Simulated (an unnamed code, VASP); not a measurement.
**MgO in VASP and in the unnamed code**

```
Mg O
1.0
     5.08522    0.00000    0.00000
     0.00000    3.17826    0.00000
     0.00000    0.00000    5.50491
Mg O
2 2
Direct
  0.00000 0.00000 0.00000
  0.00000 0.50000 0.50000
  0.76000 0.00000 0.66667
  0.24000 0.00000 0.33333
```

Change from the starting cell: ordered vacancies on the anion sites of cadmium iodide (P2/m, No. 10).

Alike in both runs: task relaxation of cell and atoms; functional PBE; k mesh 4 × 6 × 4; occupations gaussian, width 0.1 eV; no spin polarisation.

|  | VASP | unnamed code |
| --- | --- | --- |
| version | VASP 6.6.1 | unnamed code |
| potentials or method | VASP PAW PBE potentials, release 64 (Mg, O) | scalar-relativistic, plane waves, PAW |
| plane-wave cutoff (eV) | 600 | 420 |
| valence electrons in the cell | 16 | 32 |

The unnamed code gave:

```
gap on the k mesh at the Fermi level, each at its own relaxed structure (eV)  : 1.51
relaxed volume (Å³/atom)                                                      : 11.87
relaxed length of the cell vector where the two differ most in proportion (Å) : 5.691
```

**Question.** Estimate VASP's values.

**Answer.** gap on the k mesh at the Fermi level, each at its own relaxed structure (eV): 1.50; relaxed volume (Å³/atom): 11.82; relaxed length of the cell vector where the two differ most in proportion (Å): 6.583.

One of these differences is far larger than is usual between the two programs; its cause wasn't traced. VASP's potentials hold 16 valence electrons a cell and the unnamed code's 32, so a difference there can come from the potentials and not from the codes.

Noted on VASP's run: the volume moved by over 15 %.

Cost of the runs:

- unnamed code: 84 s of wall time on 1 thread of an Intel Xeon at 2.7 GHz, started by `dft run input.yaml --threads 1 --pin off --max-ram 2560MiB --backend cpu --events-out ev --progress --plain --runs-dir out`.

Each run was timed once on a host shared with other jobs, which can slow it. The unnamed code's time covers its whole relaxation, of 30 steps. The unnamed code was a development build.
